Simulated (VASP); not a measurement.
# AlSi2P (P1) in VASP: single point with PBEsol

Aim: the single point of AlSi2P with PBEsol.

Everything below comes from runs of VASP 6.6.1. Logs are shortened: lines on timing, memory, paths and dates and some standing lists are left out, and cuts for length are marked.

## Step 1: The cell of the first run

The typed cell holds 8 atoms: a = 3.842 Å, b = 5.433 Å, c = 7.729 Å, α = 90.00°, β = 90.00°, γ = 90.00°.

## Step 2: Single point, PBEsol

Input file INCAR:

```
  ALGO = Normal
  EDIFF = 1E-6
  ENCUT = 400
  GGA = PS
  GGA_COMPAT = F
  ISIF = 2
  ISMEAR = -1
  LASPH = T
  LCHARG = F
  LREAL = F
  LWAVE = F
  NBANDS = 26
  NELM = 120
  PREC = Accurate
  SIGMA = 0.05
```

Input file KPOINTS:

```
k-points
0
Gamma
  4 3 2
```

Input file POSCAR:

```
AlSi2P
1.0
    2.7163950000     -2.7163950000      0.0000000000
    0.0000000000      0.0000000000      5.4327900000
   -5.4653490000     -5.4653490000      0.0000000000
Si P Al
4 2 2
Direct
    0.9975630000      0.9796020000      0.0040780000
    0.0127680000      0.2681570000      0.2671920000
    0.4961700000      0.4793870000      0.2296920000
    0.4159300000      0.7484570000      0.0168640000
    0.9719490000      0.2357980000      0.7457790000
    0.4891270000      0.7314070000      0.4796660000
    0.9887570000      0.9761570000      0.5025110000
    0.4704600000      0.4938980000      0.7507160000
```

Potentials or basis: VASP PAW PBE potentials, release 64 (Si, P, Al).

Launch:

```bash
$ cat potpaw_PBE.64/Si/POTCAR potpaw_PBE.64/P/POTCAR potpaw_PBE.64/Al/POTCAR > POTCAR
$ mpirun -np 1 vasp_std > vasp.out
```

OUTCAR:

```text
EDIFF = 1E-6
   ENCUT = 400
   GGA = PS
   ISIF = 2
   ISMEAR = -1
   LASPH = T
   LREAL = F
   NELM = 120
   PREC = Accurate

 ion  position               nearest neighbor table
   1  0.998  0.980  0.004-   4 2.04   5 2.44   4 2.56   2 2.57
   2  0.013  0.268  0.267-   3 2.20   3 2.31   7 2.42   1 2.57
   3  0.496  0.479  0.230-   2 2.20   4 2.22   2 2.31   6 2.37
   4  0.416  0.748  0.017-   1 2.04   3 2.22   8 2.49   1 2.56
   5  0.972  0.236  0.746-   7 2.35   8 2.37   8 2.38   1 2.44
   6  0.489  0.731  0.480-   7 2.34   7 2.34   3 2.37   8 2.46
   7  0.989  0.976  0.503-   6 2.34   6 2.34   5 2.35   2 2.42
   8  0.470  0.494  0.751-   5 2.37   5 2.38   6 2.46   4 2.49

  LATTYP: Found a simple orthorhombic cell.
 ALAT       =     3.8415626498
 B/A-ratio  =     1.4142135624
 C/A-ratio  =     2.0119861066

  Lattice vectors:

 A1 = (   2.7163950000,  -2.7163950000,   0.0000000000)
 A2 = (   0.0000000000,   0.0000000000,   5.4327900000)
 A3 = (  -5.4653490000,  -5.4653490000,   0.0000000000)

Analysis of symmetry for initial positions (statically):
=====================================================================
 Subroutine PRICEL returns:
 Original cell was already a primitive cell.

 Routine SETGRP: Setting up the symmetry group for a
 simple orthorhombic supercell.

 Subroutine GETGRP returns: Found  1 space group operations
 (whereof  1 operations were pure point group operations)
 out of a pool of  8 trial point group operations.

The static configuration has the point symmetry C_1 .

Analysis of symmetry for dynamics (positions and initial velocities):
=====================================================================
 Subroutine PRICEL returns:
 Original cell was already a primitive cell.

 Routine SETGRP: Setting up the symmetry group for a
 simple orthorhombic supercell.

 Subroutine GETGRP returns: Found  1 space group operations
 (whereof  1 operations were pure point group operations)
 out of a pool of  8 trial point group operations.

The dynamic configuration has the point symmetry C_1 .

 Subroutine INISYM returns: Found  1 space group operations
 (whereof  1 operations are pure point group operations),
 and found     1 'primitive' translations

----------------------------------------------------------------------------------------

                                     Primitive cell

  volume of cell :     161.3109

  direct lattice vectors                    reciprocal lattice vectors
     2.716395000 -2.716395000  0.000000000     0.184067487 -0.184067487  0.000000000
     0.000000000  0.000000000  5.432790000     0.000000000  0.000000000  0.184067487
    -5.465349000 -5.465349000  0.000000000    -0.091485466 -0.091485466  0.000000000

  length of vectors
     3.841562650  5.432790000  7.729170679     0.260310736  0.184067487  0.129379987

  position of ions in fractional coordinates (direct lattice)
     0.997563000  0.979602000  0.004078000
     0.012768000  0.268157000  0.267192000
     0.496170000  0.479387000  0.229692000
     0.415930000  0.748457000  0.016864000
     0.971949000  0.235798000  0.745779000
     0.489127000  0.731407000  0.479666000
     0.988757000  0.976157000  0.502511000
     0.470460000  0.493898000  0.750716000

  ion indices of the primitive-cell ions
   primitive index   ion index
                 1           1
                 2           2
                 3           3
                 4           4
                 5           5
                 6           6
                 7           7
                 8           8

----------------------------------------------------------------------------------------

 KPOINTS: k-points

Automatic generation of k-mesh.
 Grid dimensions read from file:
 generate k-points for:    4    3    2

 Generating k-lattice:

  Cartesian coordinates                     Fractional coordinates (reciprocal lattice)
     0.046016872 -0.046016872  0.000000000     0.250000000  0.000000000  0.000000000
     0.000000000  0.000000000  0.061355829     0.000000000  0.333333333  0.000000000
    -0.045742733 -0.045742733  0.000000000     0.000000000  0.000000000  0.500000000

  Length of vectors
     0.065077684  0.061355829  0.064689993

  Shift w.r.t. Gamma in fractional coordinates (k-lattice)
     0.000000000  0.000000000  0.000000000

 Subroutine IBZKPT returns following result:
 ===========================================

 Found     14 irreducible k-points:

 Following reciprocal coordinates:
            Coordinates               Weight
  0.000000  0.000000  0.000000      1.000000
  0.250000  0.000000  0.000000      2.000000
  0.500000  0.000000  0.000000      1.000000
  0.000000  0.333333  0.000000      2.000000
  0.250000  0.333333  0.000000      2.000000
  0.250000 -0.333333  0.000000      2.000000
  0.500000  0.333333  0.000000      2.000000
  0.000000  0.000000  0.500000      1.000000
  0.250000  0.000000  0.500000      2.000000
  0.500000  0.000000  0.500000      1.000000
  0.000000  0.333333  0.500000      2.000000
  0.250000  0.333333  0.500000      2.000000
  0.250000 -0.333333  0.500000      2.000000
  0.500000  0.333333  0.500000      2.000000
   k-points           NKPTS =     14   k-points in BZ     NKDIM =     14   number of bands    NBANDS=     26
   number of dos      NEDOS =    301   number of ions     NIONS =      8
   total plane-waves  NPLWV =  50400
   dimension x,y,z NGX =    28 NGY =   36 NGZ =   50
   dimension x,y,z NGXF=    56 NGYF=   72 NGZF=  100
   ions per type =               4   2   2
   NGX,Y,Z   is equivalent  to a cutoff of  12.12, 11.02, 10.75 a.u.
   NGXF,Y,Z  is equivalent  to a cutoff of  24.23, 22.03, 21.51 a.u.
 SYSTEM =  unknown system
   PREC   = accura    normal or accurate (medium, high low for compatibility)
   ISTART =      0    job   : 0-new  1-cont  2-samecut
   ICHARG =      2    charge: 1-file 2-atom 10-const
   ISPIN  =      1    spin polarized calculation?
   LNONCOLLINEAR =      F non collinear calculations
   LSORBIT =      F    spin-orbit coupling
   LASPH  =      T    aspherical Exc in radial PAW
   ENCUT  =  400.0 eV  29.40 Ry    5.42 a.u.   6.26  8.86 12.60*2*pi/ulx,y,z
   NELM   =    120;   NELMIN=  2; NELMDL= -5     # of ELM steps
   EDIFF  = 0.1E-05   stopping-criterion for ELM
   LREAL  =      F    real-space projection
[... 7 lines left out ...]
   TEBEG  =    0.0;   TEEND  =   0.0 temperature during run
   PSTRESS=    0.0 pullay stress
   NELECT =      32.0000    total number of electrons
   NUPDOWN=      -1.0000    fix difference up-down
   EMIN   =  10.00;   EMAX   =-10.00  energy-range for DOS
   EFERMI =   0.00;   METHOD = LEGACY
   ISMEAR =    -1;   SIGMA  =   0.05  broadening in eV -4-tet -1-fermi 0-gaus
   EFERMI_NEDOS =   21; number of points for ismear=-14 and -15
   IALGO  =     38    algorithm
   IMIX   =      4    mixing-type and parameters
     AMIX     =   0.40;   BMIX     =  1.00
     AMIX_MAG =   1.60;   BMIX_MAG =  1.00
  volume/ion in A,a.u.               =      20.16       136.07
  Fermi-wavevector in a.u.,A,eV,Ry     =   0.954781  1.804274 12.403152  0.911606
  Thomas-Fermi vector in A             =   2.083558
   LORBIT       =      0    0 simple, 1 ext, 2 COOP (PROOUT), +10 PAW based schemes
   GGA     = PS    functional components
   LHFCALC =     F    Hartree Fock is set to
   AEXX    =    0.0000 exact exchange contribution
   IVDW    =     0    specifies the selected vdW correction
   LEPSILON=     F    determine dielectric tensor
   LRPA    =     F    only Hartree local field effects (RPA)
 non-spin polarized calculation
  energy-cutoff  :      400.00
  volume of cell :      161.31
 maximum number of plane-waves:      2964
 NGX is ok and might be reduce to    28
   NGX = 13   NGY = 17   NGZ = 25

 number of electron      32.0000000 magnetization

 Free energy of the ion-electron system (eV)
  ---------------------------------------------------
  ext. energy  EPLUGINS =         0.00000000
  ---------------------------------------------------
  free energy    TOTEN  =       -42.66160826 eV

  energy without entropy =      -42.65781041  energy(sigma->0) =      -42.65970933

 E-fermi :   5.7916     XC(G=0):  -9.4692

 val. band max:        5.6983621796   @ k =   0.0000   0.0000   0.0000
 cond. band min:       5.8955510537   @ k =   0.5000   0.0000   0.0000
 fundamental gap:      0.1971888741
 Fermi energy:         5.7915600668

 k-point     1 :       0.0000    0.0000    0.0000
  band No.  band energies     occupation
      1      -6.7925      2.00000
      2      -5.3166      2.00000
      3      -4.8712      2.00000
      4      -3.2148      2.00000
      5      -1.2971      2.00000
      6       0.4200      2.00000
[... 18 lines left out ...]
     25      10.7014      0.00000
     26      10.8931      0.00000

 k-point     2 :       0.2500    0.0000    0.0000
  band No.  band energies     occupation
      1      -6.3250      2.00000
      2      -5.0582      2.00000
      3      -4.4098      2.00000
      4      -2.8433      2.00000
      5      -1.5580      2.00000
      6       0.0097      2.00000
[... 18 lines left out ...]
     25       9.5869      0.00000
     26      10.9038      0.00000

 k-point     3 :       0.5000    0.0000    0.0000
  band No.  band energies     occupation
      1      -5.3549      2.00000
      2      -5.1552      2.00000
      3      -3.5575      2.00000
      4      -2.7160      2.00000
      5      -2.0584      2.00000
      6      -1.1377      2.00000
[... 282 lines left out ...]
 k-point    13 :       0.2500   -0.3333    0.5000
  band No.  band energies     occupation
      1      -5.7498      2.00000
      2      -5.4813      2.00000
      3      -4.3221      2.00000
      4      -3.8053      2.00000
      5      -0.6461      2.00000
      6      -0.0764      2.00000
[... 18 lines left out ...]
     25      10.2923      0.00000
     26      10.4496      0.00000

 k-point    14 :       0.5000    0.3333    0.5000
  band No.  band energies     occupation
      1      -5.1703      2.00000
      2      -5.0011      2.00000
      3      -3.6977      2.00000
      4      -2.9855      2.00000
      5      -1.9725      2.00000
      6      -1.0148      2.00000
[... 18 lines left out ...]
     25      10.5176      0.00000
     26      10.9161      0.00000

------------------------ aborting loop because EDIFF is reached ----------------------------------------

  FORCE on cell =-STRESS in cart. coord.  units (eV):
  Direction    XX          YY          ZZ          XY          YZ          ZX
  --------------------------------------------------------------------------------------
  -------------------------------------------------------------------------------------
  Total        3.3429633      3.0036396      3.3731806     -4.3336009      3.9643883     -1.4127168
  in kB       33.2030868     29.8328451     33.5032111    -43.0423287     39.3752237    -14.0314305
  external PRESSURE =      32.1797144 kB  Pullay stress =       0.0000000 kB

 VOLUME and BASIS-vectors are now :
 -----------------------------------------------------------------------------
  energy-cutoff  :      400.00
  volume of cell :      161.31
      direct lattice vectors                 reciprocal lattice vectors
     2.716395000 -2.716395000  0.000000000     0.184067487 -0.184067487  0.000000000
     0.000000000  0.000000000  5.432790000     0.000000000  0.000000000  0.184067487
    -5.465349000 -5.465349000  0.000000000    -0.091485466 -0.091485466  0.000000000

 POSITION                                       TOTAL-FORCE (eV/Angst)
 -----------------------------------------------------------------------------------
      2.68749     -2.73206      5.32197        -3.577722      3.320723      3.784741
     -1.42561     -1.49498      1.45684         0.050800      1.690242     -1.738959
      0.09245     -2.60314      2.60441        -0.347088     -1.637085      0.933728
      1.03766     -1.22200      4.06621         4.629576     -2.468931     -1.679851
     -1.43575     -6.71614      1.28104        -0.628193     -0.838700     -0.800223
     -1.29288     -3.95020      3.97358        -0.292100     -0.361324     -0.738404
     -0.06054     -5.43225      5.30326        -0.021042      0.097882      0.134186
     -2.82497     -5.38088      2.68324         0.185768      0.197194      0.104782
 -----------------------------------------------------------------------------------
    total drift:                               -0.000088     -0.000019      0.000031

  FREE ENERGIE OF THE ION-ELECTRON SYSTEM (eV)
  ---------------------------------------------------
  free  energy   TOTEN  =       -42.6616082560 eV

  energy  without entropy=      -42.6578104088  energy(sigma->0) =      -42.65970933
```

Run time: 64 s. Hardware: 1 thread of Intel Xeon (Emerald Rapids), shared host; peak memory 0.22 GiB.

What came out:

```yaml
Free_energy: -42.6616 eV
Pressure: 3.2 GPa
Largest_force: 6.177 eV/Å
Band_gap_on_the_k_mesh: 0.20 eV (least direct gap 0.27 eV)
```

Forces in eV/Å, atoms in the order of the input:
```
Si  -3.578  3.321  3.785
Si   0.051  1.690 -1.739
Si  -0.347 -1.637  0.934
Si   4.630 -2.469 -1.680
P   -0.628 -0.839 -0.800
P   -0.292 -0.361 -0.738
Al  -0.021  0.098  0.134
Al   0.186  0.197  0.105
```

Caveat: the cell stands under pressure; semilocal functionals underestimate gaps, and a narrow one can read as zero; the PAW data sets were made with another functional, which shifts forces and pressure a little.
